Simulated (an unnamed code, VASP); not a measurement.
# WSe2: VASP beside the unnamed code

```
CELL_PARAMETERS angstrom
3.27894 0.00000 0.00000
-1.63947 2.83964 0.00000
0.00000 0.00000 12.33771
ATOMIC_POSITIONS crystal
W 0.66667 0.33333 0.24998
W 0.33333 0.66667 0.75002
Se 0.33333 0.66667 0.38472
Se 0.66667 0.33333 0.88477
Se 0.33333 0.66667 0.11523
Se 0.66667 0.33333 0.61528
```

Alike in both runs: task single point; functional PBEsol; dispersion D3(BJ); k mesh 12 × 12 × 4; occupations gaussian, width 0.02 eV; no spin polarisation.

```csv
,VASP,unnamed code
version,VASP 6.6.1,unnamed code
potentials or method,"VASP PAW PBE potentials, release 64 (W_sv, Se)","scalar-relativistic, plane waves, PAW"
plane-wave cutoff (eV),520,420
valence electrons in the cell,52,92
```

VASP gave:

- gap on the k mesh at the Fermi level (eV): 0.69
- least direct gap on the mesh (eV): 1.47
- pressure (GPa): -2.0
- traceless stress, the component that is largest in VASP (GPa): 2.54
- rms of the force components (eV/Å): 0.029

Q: Estimate the unnamed code's values.

A: gap on the k mesh at the Fermi level (eV): 0.70; least direct gap on the mesh (eV): 1.48; pressure (GPa): -2.4; traceless stress, the component that is largest in VASP (GPa): 2.43; rms of the force components (eV/Å): 0.000.

VASP's potentials were made for PBE, not for PBEsol. Atom by atom the forces differ by 0.029 eV/Å (rms over components). VASP's potentials hold 52 valence electrons a cell and the unnamed code's 92, so a difference there can come from the potentials and not from the codes.

Spin-orbit coupling is off throughout.

How long it took:

|  | VASP | unnamed code |
| --- | --- | --- |
| wall time | not given | 14 s |
| run on | 1 core | 1 thread |
| processor | Intel Xeon 6975P-C (Granite Rapids) | AMD EPYC 9R45 (Zen 5) |
| launch command | `mpirun -np 1 vasp_std > vasp.out` | `dft run input.yaml --threads 1 --pin off --max-ram 2560MiB --backend cpu --events-out ev --progress --plain --runs-dir out` |

Each run was timed once on a host shared with other jobs, which can slow it. A run may also have computed things that aren't shown. The unnamed code was a development build. These times show the scale of the cost.
